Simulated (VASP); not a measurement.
# ScGa7N8 (a cell with a defect) in VASP: single point with PBEsol

Aim: the single point of ScGa7N8 (a cell with a defect) with PBEsol.

Everything below comes from runs of VASP 6.6.1. Logs are shortened: lines on timing, memory, paths and dates and some standing lists are left out, and cuts for length are marked.

## 1. The cell of the first run

The cell holds a defect, 16 atoms: a = 8.996 Å, b = 4.498 Å, c = 4.498 Å, α = 90.00°, β = 90.00°, γ = 90.00°.

## 2. Single point, PBEsol

INCAR

```
ALGO = Normal ; EDIFF = 1E-6
ENCUT = 520 ; GGA = PS
ISIF = 2 ; ISMEAR = -1
LASPH = True ; LCHARG = True
LELF = True ; LREAL = Auto
LVHAR = True ; LWAVE = False
NBANDS = 85 ; NELM = 60
PREC = Accurate ; SIGMA = 0.05
```

KPOINTS

```
Automatic mesh
0
Gamma
  2 2 2
  0.5 0.5 0.5
```

POSCAR

```
ScGa7N8
1.0
    8.9962420000      0.0000000000      0.0000000000
    0.0000000000      4.4981210000      0.0000000000
    0.0000000000      0.0000000000      4.4981210000
Ga N Sc
7 8 1
Direct
    0.9979720000      0.9953510000      0.9941790000
    0.4792500000      0.9871150000      0.0054910000
    0.2308010000      0.5148800000      0.9812600000
    0.7676710000      0.4918760000      0.0026360000
    0.2492490000      0.9952000000      0.5145280000
    0.7435770000      0.0358130000      0.4930970000
    0.9959770000      0.4647230000      0.4930720000
    0.1203890000      0.2399440000      0.2412600000
    0.6107410000      0.2526600000      0.2847500000
    0.4006020000      0.7230920000      0.2770970000
    0.8961760000      0.7313750000      0.2822470000
    0.3735600000      0.2225280000      0.7570160000
    0.8619790000      0.2369410000      0.7644290000
    0.1176960000      0.7346440000      0.7713310000
    0.6275550000      0.7569420000      0.7352380000
    0.4844920000      0.5496960000      0.5045560000
```

Potentials or basis: VASP PAW PBE potentials, release 64 (Ga_d, N, Sc_sv).

Run with:

```console
> cat potpaw_PBE.64/Ga_d/POTCAR potpaw_PBE.64/N/POTCAR potpaw_PBE.64/Sc_sv/POTCAR > POTCAR
> mpirun -np 1 vasp_std > vasp.out
```

OUTCAR:

```text
EDIFF = 1E-6
   ENCUT = 520
   GGA = PS
   ISIF = 2
   ISMEAR = -1
   LASPH = True
   LREAL = Auto
   NELM = 60
   PREC = Accurate

 ion  position               nearest neighbor table
   1  0.998  0.995  0.994-  14 1.88   8 1.91  13 1.94  11 1.98
   2  0.479  0.987  0.005-  12 1.81  10 1.84  15 2.08   9 2.10  16 2.99  16 2.99
   3  0.231  0.515  0.981-  14 1.70   8 1.97  12 2.10  10 2.23  16 3.14
   4  0.768  0.492  0.003-  13 1.78  11 2.02  15 2.11   9 2.18
   5  0.249  0.995  0.515-  12 1.87   8 2.02  14 2.03  10 2.12  16 2.91
   6  0.744  0.036  0.493-   9 1.80  13 1.86  15 1.96  11 2.16
   7  0.996  0.465  0.493-  11 1.77   8 1.89  13 2.00  14 2.06
   8  0.120  0.240  0.241-   7 1.89   1 1.91   3 1.97   5 2.02
   9  0.611  0.253  0.285-   6 1.80  16 2.01   2 2.10   4 2.18
  10  0.401  0.723  0.277-  16 1.49   2 1.84   5 2.12   3 2.23
  11  0.896  0.731  0.282-   7 1.77   1 1.98   4 2.02   6 2.16
  12  0.374  0.223  0.757-   2 1.81   5 1.87   3 2.10  16 2.11
  13  0.862  0.237  0.764-   4 1.78   6 1.86   1 1.94   7 2.00
  14  0.118  0.735  0.771-   3 1.70   1 1.88   5 2.03   7 2.06
  15  0.628  0.757  0.735-  16 1.90   6 1.96   2 2.08   4 2.11
  16  0.484  0.550  0.505-  10 1.49  15 1.90   9 2.01  12 2.11   5 2.91   2 2.99   2 2.99   3 3.14

  LATTYP: Found a simple tetragonal cell.
 ALAT       =     4.4981210000
 C/A-ratio  =     2.0000000000

  Lattice vectors:

 A1 = (   0.0000000000,   4.4981210000,   0.0000000000)
 A2 = (   0.0000000000,   0.0000000000,   4.4981210000)
 A3 = (   8.9962420000,   0.0000000000,   0.0000000000)

Analysis of symmetry for initial positions (statically):
=====================================================================
 Subroutine PRICEL returns:
 Original cell was already a primitive cell.

 Routine SETGRP: Setting up the symmetry group for a
 simple tetragonal supercell.

 Subroutine GETGRP returns: Found  1 space group operations
 (whereof  1 operations were pure point group operations)
 out of a pool of 16 trial point group operations.

The static configuration has the point symmetry C_1 .

Analysis of symmetry for dynamics (positions and initial velocities):
=====================================================================
 Subroutine PRICEL returns:
 Original cell was already a primitive cell.

 Routine SETGRP: Setting up the symmetry group for a
 simple tetragonal supercell.

 Subroutine GETGRP returns: Found  1 space group operations
 (whereof  1 operations were pure point group operations)
 out of a pool of 16 trial point group operations.

The dynamic configuration has the point symmetry C_1 .

 Subroutine INISYM returns: Found  1 space group operations
 (whereof  1 operations are pure point group operations),
 and found     1 'primitive' translations

----------------------------------------------------------------------------------------

                                     Primitive cell

  volume of cell :     182.0218

  direct lattice vectors                    reciprocal lattice vectors
     8.996242000  0.000000000  0.000000000     0.111157526  0.000000000  0.000000000
     0.000000000  4.498121000  0.000000000     0.000000000  0.222315051  0.000000000
     0.000000000  0.000000000  4.498121000     0.000000000  0.000000000  0.222315051

  length of vectors
     8.996242000  4.498121000  4.498121000     0.111157526  0.222315051  0.222315051

  position of ions in fractional coordinates (direct lattice)
     0.997972000  0.995351000  0.994179000
     0.479250000  0.987115000  0.005491000
     0.230801000  0.514880000  0.981260000
     0.767671000  0.491876000  0.002636000
     0.249249000  0.995200000  0.514528000
     0.743577000  0.035813000  0.493097000
[... 8 lines left out ...]
     0.627555000  0.756942000  0.735238000
     0.484492000  0.549696000  0.504556000

  ion indices of the primitive-cell ions
   primitive index   ion index
                 1           1
                 2           2
                 3           3
                 4           4
                 5           5
                 6           6
[... 8 lines left out ...]
                15          15
                16          16

----------------------------------------------------------------------------------------

 KPOINTS: Automatic mesh

Automatic generation of k-mesh.
 Grid dimensions read from file:
 generate k-points for:    2    2    2

 Generating k-lattice:

  Cartesian coordinates                     Fractional coordinates (reciprocal lattice)
     0.055578763  0.000000000  0.000000000     0.500000000  0.000000000  0.000000000
     0.000000000  0.111157526  0.000000000     0.000000000  0.500000000  0.000000000
     0.000000000  0.000000000  0.111157526     0.000000000  0.000000000  0.500000000

  Length of vectors
     0.055578763  0.111157526  0.111157526

  Shift w.r.t. Gamma in fractional coordinates (k-lattice)
     0.500000000  0.500000000  0.500000000

 Subroutine IBZKPT returns following result:
 ===========================================

 Found      4 irreducible k-points:

 Following reciprocal coordinates:
            Coordinates               Weight
  0.250000  0.250000  0.250000      2.000000
  0.250000 -0.250000  0.250000      2.000000
  0.250000 -0.250000 -0.250000      2.000000
  0.250000  0.250000 -0.250000      2.000000
   k-points           NKPTS =      4   k-points in BZ     NKDIM =      4   number of bands    NBANDS=     85
   number of dos      NEDOS =    301   number of ions     NIONS =     16
   total plane-waves  NPLWV =  90720
   dimension x,y,z NGX =    70 NGY =   36 NGZ =   36
   dimension x,y,z NGXF=   140 NGYF=   72 NGZF=   72
   ions per type =               7   8   1
   NGX,Y,Z   is equivalent  to a cutoff of  12.94, 13.31, 13.31 a.u.
   NGXF,Y,Z  is equivalent  to a cutoff of  25.87, 26.61, 26.61 a.u.
 SYSTEM =  unknown system
   PREC   = accura    normal or accurate (medium, high low for compatibility)
   ISTART =      0    job   : 0-new  1-cont  2-samecut
   ICHARG =      2    charge: 1-file 2-atom 10-const
   ISPIN  =      1    spin polarized calculation?
   LNONCOLLINEAR =      F non collinear calculations
   LSORBIT =      F    spin-orbit coupling
   LASPH  =      T    aspherical Exc in radial PAW
   ENCUT  =  520.0 eV  38.22 Ry    6.18 a.u.  16.73  8.36  8.36*2*pi/ulx,y,z
   NELM   =     60;   NELMIN=  2; NELMDL= -5     # of ELM steps
   EDIFF  = 0.1E-05   stopping-criterion for ELM
   LREAL  =      T    real-space projection
   EDIFFG = 0.1E-04   stopping-criterion for IOM
   NSW    =      0    number of steps for IOM
   IBRION =     -1    ionic relax: 0-MD 1-quasi-New 2-CG
   NFREE  =      0    steps in history (QN), initial steepest desc. (CG)
   ISIF   =      2    stress and relaxation
   ISYM   =      2    0-nonsym 1-usesym 2-fastsym
   POTIM  = 0.5000    time-step for ionic-motion
   TEBEG  =    0.0;   TEEND  =   0.0 temperature during run
   PSTRESS=    0.0 pullay stress
   NELECT =     142.0000    total number of electrons
   NUPDOWN=      -1.0000    fix difference up-down
   EMIN   =  10.00;   EMAX   =-10.00  energy-range for DOS
   EFERMI =   0.00;   METHOD = LEGACY
   ISMEAR =    -1;   SIGMA  =   0.05  broadening in eV -4-tet -1-fermi 0-gaus
   EFERMI_NEDOS =   21; number of points for ismear=-14 and -15
   IALGO  =     38    algorithm
   IMIX   =      4    mixing-type and parameters
     AMIX     =   0.40;   BMIX     =  1.00
     AMIX_MAG =   1.60;   BMIX_MAG =  1.00
  volume/ion in A,a.u.               =      11.38        76.77
  Fermi-wavevector in a.u.,A,eV,Ry     =   1.507057  2.847926 30.901854  2.271222
  Thomas-Fermi vector in A             =   2.617694
   LORBIT       =      0    0 simple, 1 ext, 2 COOP (PROOUT), +10 PAW based schemes
   GGA     = PS    functional components
   LHFCALC =     F    Hartree Fock is set to
   AEXX    =    0.0000 exact exchange contribution
   IVDW    =     0    specifies the selected vdW correction
   LEPSILON=     F    determine dielectric tensor
   LRPA    =     F    only Hartree local field effects (RPA)
 non-spin polarized calculation
  energy-cutoff  :      520.00
  volume of cell :      182.02
 maximum number of plane-waves:      4902
 NGX is ok and might be reduce to    70

 number of electron     142.0000003 magnetization

 Free energy of the ion-electron system (eV)
  ---------------------------------------------------
  ext. energy  EPLUGINS =         0.00000000
  ---------------------------------------------------
  free energy    TOTEN  =      -101.15587086 eV

  energy without entropy =     -101.15587086  energy(sigma->0) =     -101.15587086

 E-fermi :   6.7380     XC(G=0): -11.9034

 val. band max:        5.4203880910   @ k =   0.2500   0.2500   0.2500
 cond. band min:       8.3196030896   @ k =   0.2500   0.2500  -0.2500
 fundamental gap:      2.8992149986
 Fermi energy:         6.7379962819

 k-point     1 :       0.2500    0.2500    0.2500
  band No.  band energies     occupation
      1     -40.0528      2.00000
      2     -20.6349      2.00000
      3     -18.8731      2.00000
      4     -18.8312      2.00000
      5     -11.2218      2.00000
      6     -10.7014      2.00000
[... 75 lines left out ...]
     82      11.7774      0.00000
     83      12.2810      0.00000

 k-point     2 :       0.2500   -0.2500    0.2500
  band No.  band energies     occupation
      1     -40.0528      2.00000
      2     -20.6366      2.00000
      3     -18.8715      2.00000
      4     -18.8323      2.00000
      5     -11.2200      2.00000
      6     -10.7016      2.00000
[... 75 lines left out ...]
     82      11.7913      0.00000
     83      12.2722      0.00000

 k-point     3 :       0.2500   -0.2500   -0.2500
  band No.  band energies     occupation
      1     -40.0528      2.00000
      2     -20.6349      2.00000
      3     -18.8731      2.00000
      4     -18.8312      2.00000
      5     -11.2220      2.00000
      6     -10.7017      2.00000
[... 75 lines left out ...]
     82      11.9196      0.00000
     83      12.1810      0.00000

 k-point     4 :       0.2500    0.2500   -0.2500
  band No.  band energies     occupation
      1     -40.0528      2.00000
      2     -20.6366      2.00000
      3     -18.8715      2.00000
      4     -18.8323      2.00000
      5     -11.2211      2.00000
      6     -10.7012      2.00000
[... 75 lines left out ...]
     82      11.6475      0.00000
     83      11.9936      0.00000
 [bands above 83 left out]

------------------------ aborting loop because EDIFF is reached ----------------------------------------

  FORCE on cell =-STRESS in cart. coord.  units (eV):
  Direction    XX          YY          ZZ          XY          YZ          ZX
  --------------------------------------------------------------------------------------
  -------------------------------------------------------------------------------------
  Total       17.1524762     22.6893929     27.4746508    -11.4839762    -14.8051327     17.7711387
  in kB      150.9781188    199.7147128    241.8351178   -101.0833130   -130.3165250    156.4236597
  external PRESSURE =     197.5093165 kB  Pullay stress =       0.0000000 kB

 VOLUME and BASIS-vectors are now :
 -----------------------------------------------------------------------------
  energy-cutoff  :      520.00
  volume of cell :      182.02
      direct lattice vectors                 reciprocal lattice vectors
     8.996242000  0.000000000  0.000000000     0.111157526  0.000000000  0.000000000
     0.000000000  4.498121000  0.000000000     0.000000000  0.222315051  0.000000000
     0.000000000  0.000000000  4.498121000     0.000000000  0.000000000  0.222315051

 POSITION                                       TOTAL-FORCE (eV/Angst)
 -----------------------------------------------------------------------------------
      8.97800      4.47721      4.47194        -1.008257     -0.611831      0.856591
      4.31145      4.44016      0.02470         4.023745      0.873936      0.100673
      2.07634      2.31599      4.41383         3.895150     -3.796522      2.981617
      6.90615      2.21252      0.01186        -3.749661      2.334186      1.544414
      2.24230      4.47653      2.31441        -0.559320     -0.054190     -0.859818
      6.68940      0.16109      2.21801        -0.455830     -2.920577      0.673149
[... 8 lines left out ...]
      5.64564      3.40482      3.30719         2.577444      1.683430      3.316244
      4.35861      2.47260      2.26955        11.384471    -15.040066     15.684200
 -----------------------------------------------------------------------------------
    total drift:                               -0.003092     -0.000622     -0.005069

  FREE ENERGIE OF THE ION-ELECTRON SYSTEM (eV)
  ---------------------------------------------------
  free  energy   TOTEN  =      -101.1558708573 eV

  energy  without entropy=     -101.1558708573  energy(sigma->0) =     -101.15587086
```

It took 3.2 min on 1 thread of Intel Xeon 8481C, shared host; peak memory 0.31 GiB.

Results:

```
Free energy            : -101.1559 eV
Pressure               : 19.8 GPa
Largest force          : 25.973 eV/Å
Band gap on the k mesh : 2.90 eV
```

Forces on the atoms (eV/Å):
```
Ga   -1.008  -0.612   0.857
Ga    4.024   0.874   0.101
Ga    3.895  -3.797   2.982
Ga   -3.750   2.334   1.544
Ga   -0.559  -0.054  -0.860
Ga   -0.456  -2.921   0.673
Ga    0.604  -0.075   2.068
N     1.237  -0.322   0.627
N     0.945   0.033  -3.605
N   -15.583  12.541 -16.567
N    -2.495   2.299  -2.333
N    -2.782   1.573   0.213
N     3.304  -0.557  -0.961
N    -1.337   2.040  -3.739
N     2.577   1.683   3.316
Sc   11.384 -15.040  15.684
```

Stress tensor (GPa, compression positive):
```
 15.10 -10.11  15.64
-10.11  19.97 -13.03
 15.64 -13.03  24.18
```

Levels at points of the mesh, in eV from the valence-band top:
```
           k point  band 69  band 70  band 71  band 72  band 73  band 74
(0.25, 0.25, 0.25)    -0.77    -0.32     0.00     2.95     3.38     3.76
```

Caveat: the k points lie up to 0.70 Å⁻¹ apart; atoms lie so close that the PAW spheres overlap strongly, which falsifies energies and pressures; the PAW data sets were made with another functional, which shifts forces and pressure a little.
